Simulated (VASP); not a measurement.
Write the native input for VASP 6.6.1 that does the following.

```yaml
Task: single point
Functional: PBEsol
Potentials_or_basis: VASP PAW PBE potentials, release 64 (Mg, Se)
Cutoff: 600 eV
k_mesh: 4 × 4 × 4
Occupations: gaussian, width 0.1 eV
Spin: no spin polarisation
Dipole_correction: no
Further_INCAR_settings: ALGO = Normal; EDIFF = 1e-06; NBANDS = 16
```

The structure of MgSe (b) lies in POSCAR:

```
MgSe
1.0
    4.1986978049      0.0000000000      0.0000000000
    0.0000000000      5.9378553800      0.0000000000
    0.0000000000      0.0000000000      4.1986978049
Mg Se
2 2
Direct
    0.0000000000      0.0000000000      0.0000000000
    0.5000000000      0.5000000000      0.5000000000
    0.0000000000      0.2500000000      0.5000000000
    0.5000000000      0.7500000000      0.0000000000
```

These files were run (other wordings do the same):

INCAR

```
PREC = Accurate ; ENCUT = 600
EDIFF = 1E-6 ; ISMEAR = 0
SIGMA = 0.1 ; LREAL = False
LASPH = True ; NELM = 120
ALGO = Normal ; ISIF = 2
LWAVE = False ; LCHARG = False
GGA = PS ; NBANDS = 16
GGA_COMPAT = False
```

KPOINTS

```
Automatic mesh
0
Gamma
  4 4 4
```

Potentials or basis: VASP PAW PBE potentials, release 64 (Mg, Se).

The run is started by

```bash
$ cat potpaw_PBE.64/Mg/POTCAR potpaw_PBE.64/Se/POTCAR > POTCAR
$ mpirun -np 1 vasp_std > vasp.out
```

Results of the run:

The pressure is 0.0 GPa. The band gap on the k mesh is 2.52 eV.

Caveat: the PAW data sets were made with another functional, which shifts forces and pressure a little.

Wall time 49 s on 1 thread of Intel Xeon 8259CL, on a shared host, peak memory 0.25 GiB.
